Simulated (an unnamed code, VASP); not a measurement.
One calculation of TiO, two programs

```
CELL_PARAMETERS angstrom
4.60163 -2.06126 0.00345
4.60163 2.06126 0.00345
-1.73362 0.00000 5.50784
ATOMIC_POSITIONS crystal
Ti 0.00000 0.00000 0.50000
Ti 0.33540 0.33540 0.17102
Ti 0.66460 0.66460 0.82898
Ti 0.34842 0.34842 0.67605
Ti 0.65158 0.65158 0.32395
O 0.16968 0.16968 0.34264
O 0.83032 0.83032 0.65736
O 0.17010 0.17010 0.83238
O 0.82990 0.82990 0.16762
O 0.50000 0.50000 0.00000
```

Alike in both runs: functional PBEsol; k mesh 6 × 6 × 4; occupations gaussian, width 0.1 eV; no spin polarisation.

The unnamed code relaxed the structure, and its values are those at the end. VASP's run is a single point on that final structure, the one shown.

|  | VASP | unnamed code |
| --- | --- | --- |
| version | VASP 6.6.1 | unnamed code |
| potentials or method | VASP PAW PBE potentials, release 64 (Ti_sv, O), cutoff 600 eV | scalar-relativistic, plane waves, PAW |
| valence electrons in the cell | 90 | 90 |

The unnamed code gave:

| Item | Value |
| --- | --- |
| gap on the k mesh at the Fermi level (eV) | none |
| pressure (GPa) | -0.3 |
| rms of the force components (eV/Å) | 0.014 |

Q: What did VASP give for the same quantities?

A: gap on the k mesh at the Fermi level (eV): none; pressure (GPa): 0.2; rms of the force components (eV/Å): 0.016.

VASP's potentials were made for PBE, not for PBEsol. A gap of «none» marks a metal or a gap that the smearing closes. The functional is the same, so the differences come from potentials, cutoffs and numerics.

Time and hardware:

|  | unnamed code | VASP |
| --- | --- | --- |
| wall time | 156 s | not given |
| run on | 1 thread | 1 core |
| processor | Arm Neoverse V1 | virtual AMD Turin |
| launch command | `dft run input.yaml --threads 1 --pin off --max-ram 3072MiB --backend cpu --events-out ev --progress --plain --runs-dir out` | `mpirun -np 1 vasp_std > vasp.out` |

Each time is that of a single run on a shared host, so it is rough. The unnamed code's time covers its whole relaxation, of 6 steps. The unnamed code was a development build.
